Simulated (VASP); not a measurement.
# Ba (Pm-3m) in VASP: single point with LDA

Aim: the single point of Ba with LDA.

Program: VASP 6.6.1. These are calculated values, not measurements. Logs are shortened: lines on timing, memory, paths and dates and some standing lists are left out, and cuts for length are marked.

## (1) The cell of the first run

The structure is cubic, space group Pm-3m (No. 221). The conventional cell has a = 4.048 Å, b = 4.048 Å, c = 4.048 Å, α = 90.00°, β = 90.00°, γ = 90.00°. Within 5.3 Å of Ba (site symmetry m-3m) lie 6 Ba at 4.05 Å.

## (2) Single point, LDA

Input file INCAR:

```
SYSTEM = Ba
PREC = Accurate
ENCUT = 500
EDIFF = 1E-6
ISMEAR = 1
SIGMA = 0.05
LREAL = .False.
LASPH = .True.
NELM = 120
ALGO = Normal
ISIF = 2
LWAVE = .False.
LCHARG = .False.
NBANDS = 11
GGA_COMPAT = .False.
```

Input file KPOINTS:

```
regular mesh
0
Gamma
  6 6 6
  0 0 0
```

Input file POSCAR:

```
Ba
1.0
    4.0483990000      0.0000000000      0.0000000000
    0.0000000000      4.0483990000      0.0000000000
    0.0000000000      0.0000000000      4.0483990000
Ba
1
Direct
    0.5000000000      0.5000000000      0.5000000000
```

Potentials or basis: VASP PAW LDA potentials, release 64 (Ba_sv).

Run with:

```sh
cat potpaw_LDA.64/Ba_sv/POTCAR > POTCAR
mpirun -np 1 vasp_std > vasp.out
```

OUTCAR:

```text
SYSTEM = Ba
   PREC = Accurate
   ENCUT = 500
   EDIFF = 1E-6
   ISMEAR = 1
   LREAL = .False.
   LASPH = .True.
   NELM = 120
   ISIF = 2

 ion  position               nearest neighbor table
   1  0.500  0.500  0.500-

  LATTYP: Found a simple cubic cell.
 ALAT       =     4.0483990000

  Lattice vectors:

 A1 = (   4.0483990000,   0.0000000000,   0.0000000000)
 A2 = (   0.0000000000,   4.0483990000,   0.0000000000)
 A3 = (   0.0000000000,   0.0000000000,   4.0483990000)

Analysis of symmetry for initial positions (statically):
=====================================================================
 Subroutine PRICEL returns:
 Original cell was already a primitive cell.

 Routine SETGRP: Setting up the symmetry group for a
 simple cubic supercell.

 Subroutine GETGRP returns: Found 48 space group operations
 (whereof 48 operations were pure point group operations)
 out of a pool of 48 trial point group operations.

The static configuration has the point symmetry O_h .

Analysis of symmetry for dynamics (positions and initial velocities):
=====================================================================
 Subroutine PRICEL returns:
 Original cell was already a primitive cell.

 Routine SETGRP: Setting up the symmetry group for a
 simple cubic supercell.

 Subroutine GETGRP returns: Found 48 space group operations
 (whereof 48 operations were pure point group operations)
 out of a pool of 48 trial point group operations.

The dynamic configuration has the point symmetry O_h .

 Subroutine INISYM returns: Found 48 space group operations
 (whereof 48 operations are pure point group operations),
 and found     1 'primitive' translations

----------------------------------------------------------------------------------------

                                     Primitive cell

  volume of cell :      66.3514

  direct lattice vectors                    reciprocal lattice vectors
     4.048399000  0.000000000  0.000000000     0.247011226  0.000000000  0.000000000
     0.000000000  4.048399000  0.000000000     0.000000000  0.247011226  0.000000000
     0.000000000  0.000000000  4.048399000     0.000000000  0.000000000  0.247011226

  length of vectors
     4.048399000  4.048399000  4.048399000     0.247011226  0.247011226  0.247011226

  position of ions in fractional coordinates (direct lattice)
     0.500000000  0.500000000  0.500000000

  ion indices of the primitive-cell ions
   primitive index   ion index
                 1           1

----------------------------------------------------------------------------------------

 KPOINTS: regular mesh

Automatic generation of k-mesh.
 Grid dimensions read from file:
 generate k-points for:    6    6    6

 Generating k-lattice:

  Cartesian coordinates                     Fractional coordinates (reciprocal lattice)
     0.041168538  0.000000000  0.000000000     0.166666667  0.000000000  0.000000000
     0.000000000  0.041168538  0.000000000     0.000000000  0.166666667  0.000000000
     0.000000000  0.000000000  0.041168538     0.000000000  0.000000000  0.166666667

  Length of vectors
     0.041168538  0.041168538  0.041168538

  Shift w.r.t. Gamma in fractional coordinates (k-lattice)
     0.000000000  0.000000000  0.000000000

 Subroutine IBZKPT returns following result:
 ===========================================

 Found     20 irreducible k-points:

 Following reciprocal coordinates:
            Coordinates               Weight
  0.000000  0.000000  0.000000      1.000000
  0.166667  0.000000  0.000000      6.000000
  0.333333  0.000000  0.000000      6.000000
  0.500000  0.000000  0.000000      3.000000
  0.166667  0.166667  0.000000     12.000000
  0.333333  0.166667  0.000000     24.000000
[... 12 lines left out ...]
  0.500000  0.500000  0.333333      6.000000
  0.500000  0.500000  0.500000      1.000000
   k-points           NKPTS =     20   k-points in BZ     NKDIM =     20   number of bands    NBANDS=     11
   number of dos      NEDOS =    301   number of ions     NIONS =      1
   total plane-waves  NPLWV =  27000
   dimension x,y,z NGX =    30 NGY =   30 NGZ =   30
   dimension x,y,z NGXF=    60 NGYF=   60 NGZF=   60
   ions per type =               1
   NGX,Y,Z   is equivalent  to a cutoff of  12.32, 12.32, 12.32 a.u.
   NGXF,Y,Z  is equivalent  to a cutoff of  24.64, 24.64, 24.64 a.u.
 SYSTEM =  Ba
   PREC   = accura    normal or accurate (medium, high low for compatibility)
   ISTART =      0    job   : 0-new  1-cont  2-samecut
   ICHARG =      2    charge: 1-file 2-atom 10-const
   ISPIN  =      1    spin polarized calculation?
   LNONCOLLINEAR =      F non collinear calculations
   LSORBIT =      F    spin-orbit coupling
   LASPH  =      T    aspherical Exc in radial PAW
   ENCUT  =  500.0 eV  36.75 Ry    6.06 a.u.   7.38  7.38  7.38*2*pi/ulx,y,z
   NELM   =    120;   NELMIN=  2; NELMDL= -5     # of ELM steps
   EDIFF  = 0.1E-05   stopping-criterion for ELM
   LREAL  =      F    real-space projection
   EDIFFG = 0.1E-04   stopping-criterion for IOM
   NSW    =      0    number of steps for IOM
   IBRION =     -1    ionic relax: 0-MD 1-quasi-New 2-CG
   NFREE  =      0    steps in history (QN), initial steepest desc. (CG)
   ISIF   =      2    stress and relaxation
   ISYM   =      2    0-nonsym 1-usesym 2-fastsym
   POTIM  = 0.5000    time-step for ionic-motion
   TEBEG  =    0.0;   TEEND  =   0.0 temperature during run
   PSTRESS=    0.0 pullay stress
   NELECT =      10.0000    total number of electrons
   NUPDOWN=      -1.0000    fix difference up-down
   EMIN   =  10.00;   EMAX   =-10.00  energy-range for DOS
   EFERMI =   0.00;   METHOD = LEGACY
   ISMEAR =     1;   SIGMA  =   0.05  broadening in eV -4-tet -1-fermi 0-gaus
   EFERMI_NEDOS =   21; number of points for ismear=-14 and -15
   IALGO  =     38    algorithm
   IMIX   =      4    mixing-type and parameters
     AMIX     =   0.40;   BMIX     =  1.00
     AMIX_MAG =   1.60;   BMIX_MAG =  1.00
  volume/ion in A,a.u.               =      66.35       447.76
  Fermi-wavevector in a.u.,A,eV,Ry     =   0.871214  1.646356 10.327011  0.759014
  Thomas-Fermi vector in A             =   1.990290
   LORBIT       =      0    0 simple, 1 ext, 2 COOP (PROOUT), +10 PAW based schemes
   GGA     = CA    functional components
   LHFCALC =     F    Hartree Fock is set to
   AEXX    =    0.0000 exact exchange contribution
   IVDW    =     0    specifies the selected vdW correction
   LEPSILON=     F    determine dielectric tensor
   LRPA    =     F    only Hartree local field effects (RPA)
 non-spin polarized calculation
 Methfessel and Paxton  Order N= 1 SIGMA  =   0.05
  energy-cutoff  :      500.00
  volume of cell :       66.35
 maximum number of plane-waves:      1743
 NGX is ok and might be reduce to    30
   NGX = 15   NGY = 15   NGZ = 15

 number of electron      10.0000000 magnetization

 number of electron       9.9999999 magnetization

 Free energy of the ion-electron system (eV)
  ---------------------------------------------------
  ext. energy  EPLUGINS =         0.00000000
  ---------------------------------------------------
  free energy    TOTEN  =        -1.87101215 eV

  energy without entropy =       -1.87035782  energy(sigma->0) =       -1.87079404

 E-fermi :   1.2760     XC(G=0):  -7.4245

 val. band max:        1.2708806552   @ k =   0.5000   0.1667   0.1667
 cond. band min:       1.3081512008   @ k =   0.5000   0.1667   0.1667
 fundamental gap:      0.0372705457
 Fermi energy:         1.2760073025

 k-point     1 :       0.0000    0.0000    0.0000
  band No.  band energies     occupation
      1     -27.9338      2.00000
      2     -12.8376      2.00000
      3     -12.8376      2.00000
      4     -12.8376      2.00000
      5      -1.3813      2.00000
      6       1.2022      2.05745
      7       1.2022      2.05745
      8       5.7170      0.00000
      9       5.7170      0.00000
     10       5.7170      0.00000
     11       8.3759      0.00000

 k-point     2 :       0.1667    0.0000    0.0000
  band No.  band energies     occupation
      1     -27.9225      2.00000
      2     -12.9950      2.00000
      3     -12.8241      2.00000
      4     -12.8241      2.00000
      5      -1.0157      2.00000
      6       1.3156      0.02366
      7       1.5635     -0.00000
      8       4.9535      0.00000
      9       4.9535      0.00000
     10       5.7730      0.00000
     11       7.1590      0.00000

 k-point     3 :       0.3333    0.0000    0.0000
  band No.  band energies     occupation
      1     -27.8999      2.00000
      2     -13.2901      2.00000
      3     -12.7969      2.00000
      4     -12.7969      2.00000
      5      -0.2053      2.00000
      6       1.5708     -0.00000
      7       2.0827     -0.00000
      8       4.0161      0.00000
      9       4.0161      0.00000
     10       5.8903      0.00000
     11       6.5117      0.00000

 k-point     4 :       0.5000    0.0000    0.0000
  band No.  band energies     occupation
      1     -27.8885      2.00000
      2     -13.4291      2.00000
      3     -12.7832      2.00000
      4     -12.7832      2.00000
      5       0.3630      2.00000
      6       1.7170     -0.00000
      7       1.9251     -0.00000
      8       3.6630      0.00000
      9       3.6630      0.00000
     10       5.9520      0.00000
     11       7.4463      0.00000

 k-point     5 :       0.1667    0.1667    0.0000
  band No.  band energies     occupation
      1     -27.9114      2.00000
      2     -12.9867      2.00000
      3     -12.9723      2.00000
      4     -12.8108      2.00000
      5      -0.6545      2.00000
      6       1.5367     -0.00000
      7       1.8214     -0.00000
      8       4.1081      0.00000
      9       4.8947      0.00000
     10       5.2054      0.00000
     11       7.9250      0.00000
[... 155 lines left out ...]
 k-point    17 :       0.3333    0.3333    0.3333
  band No.  band energies     occupation
      1     -27.8341      2.00000
      2     -13.1902      2.00000
      3     -13.1730      2.00000
      4     -13.1730      2.00000
      5       1.0371      2.00000
      6       1.9631     -0.00000
      7       1.9631     -0.00000
      8       4.3166      0.00000
      9       4.3166      0.00000
     10       4.4397      0.00000
     11       7.1764      0.00000

 k-point    18 :       0.5000    0.3333    0.3333
  band No.  band energies     occupation
      1     -27.8232      2.00000
      2     -13.3091      2.00000
      3     -13.1659      2.00000
      4     -13.1550      2.00000
      5       1.0427      2.00000
      6       1.6241     -0.00000
      7       1.8777     -0.00000
      8       4.3754      0.00000
      9       4.5092      0.00000
     10       6.4652      0.00000
     11       6.6304      0.00000

 k-point    19 :       0.5000    0.5000    0.3333
  band No.  band energies     occupation
      1     -27.8123      2.00000
      2     -13.2894      2.00000
      3     -13.2894      2.00000
      4     -13.1426      2.00000
      5       0.9338      2.00000
      6       1.5881     -0.00000
      7       1.5881     -0.00000
      8       4.5118      0.00000
      9       5.9123      0.00000
     10       6.8377      0.00000
     11       6.8386      0.00000

 k-point    20 :       0.5000    0.5000    0.5000
  band No.  band energies     occupation
      1     -27.8015      2.00000
      2     -13.2702      2.00000
      3     -13.2702      2.00000
      4     -13.2702      2.00000
      5       1.2090      2.06746
      6       1.2090      2.06746
      7       1.2090      2.06746
      8       5.1804      0.00000
      9       7.2136      0.00000
     10       7.2138      0.00000
     11       7.2146      0.00000

------------------------ aborting loop because EDIFF is reached ----------------------------------------

  FORCE on cell =-STRESS in cart. coord.  units (eV):
  Direction    XX          YY          ZZ          XY          YZ          ZX
  --------------------------------------------------------------------------------------
  -------------------------------------------------------------------------------------
  Total       -0.6209422     -0.6209422     -0.6209422     -0.0000000     -0.0000000      0.0000000
  in kB      -14.9938030    -14.9938030    -14.9938030     -0.0000000     -0.0000000      0.0000000
  external PRESSURE =     -14.9938030 kB  Pullay stress =       0.0000000 kB

 VOLUME and BASIS-vectors are now :
 -----------------------------------------------------------------------------
  energy-cutoff  :      500.00
  volume of cell :       66.35
      direct lattice vectors                 reciprocal lattice vectors
     4.048399000  0.000000000  0.000000000     0.247011226  0.000000000  0.000000000
     0.000000000  4.048399000  0.000000000     0.000000000  0.247011226  0.000000000
     0.000000000  0.000000000  4.048399000     0.000000000  0.000000000  0.247011226

 POSITION                                       TOTAL-FORCE (eV/Angst)
 -----------------------------------------------------------------------------------
      2.02420      2.02420      2.02420         0.000000      0.000000      0.000000
 -----------------------------------------------------------------------------------
    total drift:                                0.000000      0.000000      0.000000

  FREE ENERGIE OF THE ION-ELECTRON SYSTEM (eV)
  ---------------------------------------------------
  free  energy   TOTEN  =        -1.8710121473 eV

  energy  without entropy=       -1.8703578169  energy(sigma->0) =       -1.87079404
```

It took 16 s on 1 thread of Intel Xeon 8259CL, shared host; peak memory 0.15 GiB.

What came out:

- Free energy: -1.8710 eV
- Pressure: -1.5 GPa
- Band gap on the k mesh: zero (band 5 reaches 1.27 eV, above the bottom of band 6 at 1.20 eV)

Caveat: spin-orbit coupling is left out, which moves the levels of the heavy elements.
